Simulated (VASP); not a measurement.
K2Li2C: single point with PBE

K2Li2C:

```
K Li C
1.0
     4.21846    0.00000    0.00000
     0.00000    4.21846    0.00000
     0.00000    0.00000    9.90057
K Li C
2 2 1
Direct
  0.00000 0.00000 0.22188
  0.00000 0.00000 0.77812
  0.00000 0.50000 0.50000
  0.50000 0.00000 0.50000
  0.00000 0.00000 0.50000
```

The cell was generated, and may not be a known phase.

- Program: VASP 6.6.1
- Task: single point
- Functional: PBE
- Potentials or basis: VASP PAW PBE potentials, release 64 (K_sv, Li_sv, C)
- Cutoff: 520 eV
- k mesh: 4 × 4 × 2
- Occupations: gaussian, width 0.1 eV
- Spin: no spin polarisation
- Dipole correction: no
- Further INCAR settings: ALGO = Normal; EDIFF = 1e-06; NBANDS = 22

| Property | Result |
| --- | --- |
| Largest force | 0.006 eV/Å |
| Band gap on the k mesh | zero (bands 14 and 15 overlap by 0.61 eV) |

Forces in eV/Å, atoms in the order of the input:
```
K    0.000  0.000 -0.006
K    0.000  0.000  0.006
Li   0.000  0.000  0.000
Li   0.000  0.000  0.000
C    0.000  0.000  0.000
```

Levels at points of the mesh, in eV from the Fermi level:
| k point | band 11 | band 12 | band 13 | band 14 | band 15 | band 16 | band 17 | band 18 |
| --- | --- | --- | --- | --- | --- | --- | --- | --- |
| (0.00, 0.00, 0.00) | -7.71 | -1.29 | -1.19 | -0.26 | -0.26 | 1.10 | 1.34 | 3.55 |
| (0.50, 0.00, 0.00) | -7.72 | -1.16 | -0.20 | 0.03 | 0.81 | 0.91 | 1.73 | 2.71 |
| (0.50, 0.50, 0.00) | -7.77 | -0.23 | -0.23 | 0.35 | 1.09 | 2.43 | 2.61 | 2.61 |
| (0.00, 0.00, 0.50) | -7.70 | -1.74 | -0.26 | -0.26 | -0.09 | -0.08 | 2.24 | 3.33 |
| (0.50, 0.00, 0.50) | -7.71 | -1.16 | -0.39 | 0.03 | 0.72 | 1.38 | 2.23 | 2.30 |
| (0.50, 0.50, 0.50) | -7.77 | -0.23 | -0.23 | 0.28 | 1.25 | 1.78 | 2.61 | 2.61 |

Wall time 38 s on 1 thread of Intel(R) Xeon(R) Platinum 8488C (Sapphire Rapids), with other jobs on the host, peak memory 0.28 GiB.

Caveat: the k points lie up to 0.37 Å⁻¹ apart, too coarse for converged energies and pressures of a metal.
